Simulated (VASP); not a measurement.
Wanted: the native input for a VASP 6.6.1 run.

- Task: relaxation of cell and atoms
- Functional: PBE
- Potentials or basis: VASP PAW PBE potentials, release 64 (Mg)
- Cutoff: 600 eV
- k mesh: 14 × 14 × 14
- Occupations: gaussian, width 0.1 eV
- Spin: no spin polarisation
- Dipole correction: no
- Further INCAR settings: ALGO = Fast; EDIFF = 1e-07; IBRION = 2; EDIFFG = -0.025; NSW = 90; ISIF = 3

The structure of Mg lies in POSCAR:

```
Mg
1.0
    2.7913023895     -1.5245001894     -0.2781381674
    2.7913023895      1.5245001894     -0.2781381674
   -1.3290688781      0.0000000000      2.8526306885
Mg
1
Direct
    0.3864728768      0.3864728768      0.2738981471
```

The input as run:

INCAR

```
SYSTEM = Mg
  PREC = Accurate
  ENCUT = 600
  EDIFF = 1E-7
  ISMEAR = 0
  SIGMA = 0.1
  LREAL = .False.
  LASPH = .True.
  NELM = 80
  ALGO = Fast
  ISIF = 3
  LWAVE = .False.
  LCHARG = .False.
  GGA = PE
  IBRION = 2
  NSW = 90
  EDIFFG = -0.025
```

KPOINTS

```
regular mesh
0
Gamma
  14 14 14
  0 0 0
```

Potentials or basis: VASP PAW PBE potentials, release 64 (Mg).

Run with:

```sh
$ cat potpaw_PBE.64/Mg/POTCAR > POTCAR
$ mpirun -np 1 vasp_std > vasp.out
```

It gave:

The relaxed volume is 23.09 Å³/atom, the relaxed cell is a = 3.198 Å, b = 3.198 Å, c = 3.195 Å, α = 120.00°, β = 120.00°, γ = 59.90° and the space group after relaxing (to 0.05 Å) is Fm-3m (No. 225). The energy gained by relaxing is 23.4 meV/atom, the ionic steps are 9 and the pressure after relaxing is 0.0 GPa. The band gap on the k mesh is zero (band 1 reaches 3.60 eV, above the bottom of band 2 at 1.30 eV).

Run time: 5.6 min on 1 thread of Intel(R) Xeon(R) Platinum 8259CL CPU @ 2.50GHz (Skylake/Cascade Lake), on a shared host, peak memory 0.29 GiB.
